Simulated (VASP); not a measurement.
Write the native input for VASP 6.6.1 that does the following.

| Item | Value |
| --- | --- |
| Task | single point |
| Functional | PBE |
| Dispersion | D3(BJ) |
| Potentials or basis | VASP PAW PBE potentials, release 64 (O, H, C, N) |
| Cutoff | 520 eV |
| k mesh | 1 × 1 × 1 |
| Occupations | fermi-dirac, width 0.05 eV |
| Spin | no spin polarisation |
| Dipole correction | no |
| Further INCAR settings | ALGO = Normal; EDIFF = 1e-06; NBANDS = 50 |

The structure of H15C2NO6 lies in POSCAR:

```
H15C2NO6
1.0
    7.0277810000      0.0000000000      0.0000000000
    0.0000000000      7.0277810000      0.0000000000
    0.0000000000      0.0000000000      7.0277810000
O H C N
6 15 2 1
Direct
    0.3431381826      0.6724170830      0.6550289487
    1.0072596172      0.7074494780      0.4295666015
    0.2702560026      0.1542734471      0.3569120893
    0.4346322118      0.2729595586      0.8022020037
    0.0689975968      0.8920454408      1.0138904442
    0.6531080009      0.5152408705      0.2104362672
    0.3514338310      0.7469356259      0.7678668416
    0.2620315004      0.7328913636      0.5521799840
    1.0112438051      0.7866779002      0.2996963053
    0.9203616334      0.6010858904      0.4105705627
    0.2601105527      0.1304679244      0.4971697325
    0.2676947389      0.2940757545      0.3667160374
    0.3740156388      0.4087634489      0.7905767126
    0.3495555710      0.2100093899      0.9060612447
    0.0673754632      0.7917719690      0.9308628143
    0.1722449803      0.8710430789      1.1028516683
    0.6994241852      0.4291112657      0.1026070676
    0.5592519175      0.5889341173      0.1360173289
    0.6365593919      0.1914117699      0.1521248314
    0.7239838578      0.0507414787      0.3350275144
    0.8217387537      0.0607446362      0.0907398793
    0.7087158806      0.0530181575      0.1875556452
    0.5962194895     -0.0918782187      0.0950655691
    0.5190258490     -0.2033216459      0.0014086950
```

These files were run (other wordings do the same):

INCAR

```
SYSTEM = H15C2NO6
PREC = Accurate
ENCUT = 520
EDIFF = 1E-6
ISMEAR = -1
SIGMA = 0.05
LREAL = .False.
LASPH = .True.
NELM = 120
ALGO = Normal
ISIF = 2
LWAVE = .False.
LCHARG = .True.
GGA = PE
IVDW = 12
LELF = .True.
LVHAR = .True.
NBANDS = 50
GGA_COMPAT = .False.
```

KPOINTS

```
Automatic mesh
0
Gamma
  1 1 1
  0 0 0
```

Potentials or basis: VASP PAW PBE potentials, release 64 (O, H, C, N).

Launch:

```sh
$ cat potpaw_PBE.64/O/POTCAR potpaw_PBE.64/H/POTCAR potpaw_PBE.64/C/POTCAR potpaw_PBE.64/N/POTCAR > POTCAR
$ mpirun -np 1 vasp_gam > vasp.out
```

Results of the run:

```yaml
Pressure: -0.8 GPa
Largest_force: 3.773 eV/Å
Dispersion_energy_per_atom: -0.029 eV
```

Caveat: the k points lie up to 0.89 Å⁻¹ apart, too coarse for converged energies, forces and pressures; the atoms stand as in a frame of molecular dynamics.

It took 38 s on 1 thread of AMD EPYC (Zen 3) (shared host), peak memory 0.34 GiB.
